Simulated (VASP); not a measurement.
Here is a VASP 6.6.1 calculation.

Contents of INCAR:

```
SYSTEM = Al2O3
ALGO = Normal
EDIFF = 1E-6
ENCUT = 520
GGA = PE
ISIF = 2
ISMEAR = 0
ISPIN = 2
LASPH = .TRUE.
LCHARG = .FALSE.
LORBIT = 11
LREAL = .FALSE.
LWAVE = .FALSE.
MAGMOM = 0 0 0 0 1 1 1 1 1 1
NBANDS = 39
NELM = 150
PREC = Accurate
SIGMA = 0.1
```

Contents of KPOINTS:

```
k-points
0
G
  4 4 4
  0 0 0
```

POSCAR

```
Al2O3
1.0
    3.2093043100     -3.2093043100      0.0000000000
    3.2093043100      3.2093043100      0.0000000000
    0.0000000000      0.0000000000      5.9002341900
Al O
4 6
Direct
    0.0000000000      0.0000000000      0.7500000000
    0.0000000000      0.0000000000      0.2500000000
    0.5000000000      0.5000000000      0.0000000000
    0.5000000000      0.5000000000      0.5000000000
    0.6950000000      0.3050000000      0.7500000000
    0.6950000000      0.3050000000      0.2500000000
    0.3050000000      0.6950000000      0.7500000000
    0.3050000000      0.6950000000      0.2500000000
    0.8050000000      0.8050000000      0.0000000000
    0.1950000000      0.1950000000      0.0000000000
```

Potentials or basis: VASP PAW PBE potentials, release 64 (Al, O).

The run is started by

```bash
$ cat potpaw_PBE.64/Al/POTCAR potpaw_PBE.64/O/POTCAR > POTCAR
$ mpirun -np 1 vasp_std > vasp.out
```

Task: What does it give for the site moments?

Result: Al -0.04, -0.00, +0.00 (each value once); O -0.07, -0.22 (each value once) μB.

Task: What does it give for the pressure?

Result: -15.2 GPa.

Task: Estimate the largest force.

Result: 4.575 eV/Å.

Stress tensor (GPa, compression positive):
```
 -2.41   0.00   0.00
  0.00 -24.19   0.00
  0.00   0.00 -19.13
```

Caveat: the cell differs from its parent crystal (atoms taken out); the stress differs along the axes, from -24 to -2 GPa; a moment this small can come from the mesh or the smearing; forces of over 1 eV/Å act on the atoms, so gaps and moduli don't describe the material at rest.

Cost: the PBE single point behind this (10 atoms in its input) needed 4.2 min of wall time on one MPI rank of virtual AMD Turin. The host was shared with other jobs, which can slow a run.
